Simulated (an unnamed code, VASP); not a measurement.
## One calculation of ZrC, two programs

```
Zr C
1.0
     0.00000    2.35363    2.35363
     2.35363    0.00000    2.35363
     2.35363    2.35363    0.00000
Zr C
1 1
Cartesian
  2.3536 2.3536 2.3536
  0.0000 0.0000 0.0000
```

Alike in both runs: functional r2SCAN; k mesh 14 × 14 × 14; no spin polarisation.

The unnamed code relaxed the structure, and its values are those at the end. VASP's run is a single point on that final structure, the one shown.

|  | VASP | unnamed code |
| --- | --- | --- |
| version | VASP 6.6.1 | unnamed code |
| potentials or method | VASP PAW PBE potentials, release 64 (Zr_sv, C) | scalar-relativistic |
| plane-wave cutoff (eV) | 520 | 1116 |
| occupations | tetrahedron | tetrahedron-uncorrected |
| valence electrons in the cell | 16 | 16 |

```tsv
	VASP	unnamed code	unnamed code less VASP
pressure (GPa)	0.8	0.0	-0.85
```

VASP's potentials were made for PBE, not for r2SCAN. The unnamed code's warnings: band table not solved further, forces under tetrahedra, pbe made norm conserving files.

Time and hardware:

|  | unnamed code | VASP |
| --- | --- | --- |
| wall time | 57 s | not given |
| run on | 1 thread | 1 core |
| processor | Arm Neoverse V2 | AMD EPYC 9R45 (Zen 5) |
| launch command | `dft run input.yaml --threads 1 --pin off --max-ram 3072MiB --backend cpu --events-out ev --progress --plain --runs-dir out` | `mpirun -np 1 vasp_std > vasp.out` |

Each run was timed once on a host shared with other jobs, which can slow it. The unnamed code's time covers its whole relaxation, of 5 steps. The unnamed code was a development build.
